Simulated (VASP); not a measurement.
Au: single point with PBE

Au:

```
Au
1.0
     2.91921    0.00000    0.00000
    -1.45960    2.52811    0.00000
     0.00000    0.00000    4.91232
Au
2
Direct
  0.33333 0.66667 0.75000
  0.66667 0.33333 0.25000
```

This isn't the form of Au at room conditions, which is fcc.

- Program: VASP 6.6.1
- Task: single point
- Functional: PBE
- Potentials or basis: VASP PAW PBE potentials, release 64 (Au)
- Cutoff: 500 eV
- k mesh: 18 × 18 × 10
- Occupations: fermi-dirac, width 0.05 eV
- Spin: no spin polarisation
- Dipole correction: no
- Further INCAR settings: ALGO = Normal; EDIFF = 1e-06; NBANDS = 18

| Item | Value |
| --- | --- |
| Pressure | -1.0 GPa |
| Band gap on the k mesh | zero (bands 11 and 12 overlap by 6.54 eV) |

Stress tensor (GPa, compression positive):
```
-0.97  0.00  0.00
 0.00 -0.97  0.00
 0.00  0.00 -1.08
```

Levels at points of the mesh, in eV from the Fermi level:
```tsv
k point	band 9	band 10	band 11	band 12	band 13	band 14
(0.00, 0.00, 0.00)	-3.33	-2.11	-2.11	-0.84	2.39	14.65
(0.50, 0.00, 0.00)	-1.82	-1.66	0.40	1.47	5.61	6.94
(0.00, 0.00, 0.50)	-2.53	-2.53	-2.53	-2.53	10.21	10.21
(0.50, 0.00, 0.50)	-1.72	-1.72	0.62	0.62	3.68	3.68
```

Wall time 63 s on 1 thread of Intel Xeon 8259CL (shared host), peak memory 0.24 GiB.

Caveat: spin-orbit coupling is left out, which moves the levels of the heavy elements.
